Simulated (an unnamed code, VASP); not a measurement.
CuO: VASP beside the unnamed code

File INCAR:

```
PREC     = Accurate       # precision mode
ENCUT    = 600            # plane-wave cutoff, eV
EDIFF    = 1E-7           # SCF threshold, eV
ISMEAR   = -1             # smearing method
SIGMA    = 0.05           # smearing width, eV
LREAL    = F              # projectors in reciprocal space
LASPH    = T              # aspherical terms in the spheres
NELM     = 150            # most SCF steps
ALGO     = Normal         # electronic algorithm
ISIF     = 3              # what is computed and relaxed
LWAVE    = F              # write WAVECAR
LCHARG   = F              # write CHGCAR
LMAXMIX  = 4              # l up to which the mixer works
LDAU     = T              # DFT+U
LDAUTYPE = 2            
LDAUL    = 2 -1           # shell
LDAUU    = 8 0            # U, eV
LDAUJ    = 0 0          
LDAUPRINT= 1            
GGA      = PE             # functional
IBRION   = 2              # ionic algorithm
NSW      = 60             # ionic steps
EDIFFG   = -0.01          # ionic threshold
```

File KPOINTS:

```
Automatic mesh
0
Gamma
  10 10 10
```

Contents of POSCAR:

```
CuO
1.0
    2.5525506100      0.0000000000      0.0000000000
    0.0000000000      2.5525506100      0.0000000000
    0.0000000000      0.0000000000      2.5525506100
Cu O
1 1
Direct
    0.0000000000      0.0000000000      0.0000000000
    0.5000000000      0.5000000000      0.5000000000
```

Contents of input.yaml:

```yaml
crystal:
  lattice:
    - [2.55255061, 0.0, 0.0]
    - [0.0, 2.55255061, 0.0]
    - [0.0, 0.0, 2.55255061]
  atoms:
    - { symbol: Cu, position: [0.0, 0.0, 0.0] }
    - { symbol: O, position: [0.5, 0.5, 0.5] }
hamiltonian:
  xc: pbe
  pseudopotentials: { kind: paw }
  hubbard: { sites: [{ species: Cu, l: d, u_eff: 8.0 }] }
kpoints:
  mp_grid: { grid: [10, 10, 10] }
scf:
  occupations: { method: fermi_dirac, width: 0.05 }
output:
  forces: true
  stress: true
  eigenvalues: true
relax:
  f_tol: 0.01
  max_steps: 40
  cell: { stress_tol: 0.05 }
```

Alike in both runs: task relaxation of cell and atoms; functional PBE; k mesh 10 × 10 × 10; occupations fermi-dirac, width 0.05 eV; no spin polarisation; Hubbard terms Cu d U = 8.0 eV.

```csv
,VASP,unnamed code
version,VASP 6.6.1,unnamed code
potentials or method,"VASP PAW PBE potentials, release 64 (Cu, O)",unnamed-code PAW
plane-wave cutoff (eV),600,420
valence electrons in the cell,17,25
```

|  | VASP | unnamed code | unnamed code less VASP |
| --- | --- | --- | --- |
| gap on the k mesh at the Fermi level, each at its own relaxed structure (eV) | none | none | - |
| relaxed volume (Å³/atom) | 8.91 | 9.59 | +0.675 |
| relaxed length of the cell vector where the two differ most in proportion (Å) | 2.612 | 2.677 | +0.0644 |

The programs project onto different local orbitals, so the same U acts differently, and such runs can settle in different states. A gap of «none» marks a metal or a gap that the smearing closes. VASP's potentials hold 17 valence electrons a cell and the unnamed code's 25, so a difference there can come from the potentials and not from the codes.

Noted on the unnamed code's run: the volume moved by over 15 %; the plane-wave basis is chosen anew once the cell has moved, so the energies of steps on either side of that aren't comparable.

How long it took:

- unnamed code: 7.5 s of wall time on 2 threads of an Arm Neoverse V2, started by `dft run input.yaml --threads 2 --pin off --max-ram 5632MiB --backend cpu --events-out ev --progress --plain --runs-dir out`.

Each time is that of a single run on a shared host, so it is rough. The unnamed code's time covers its whole relaxation, of 9 steps. The unnamed code was a development build. These times show the scale of the cost.
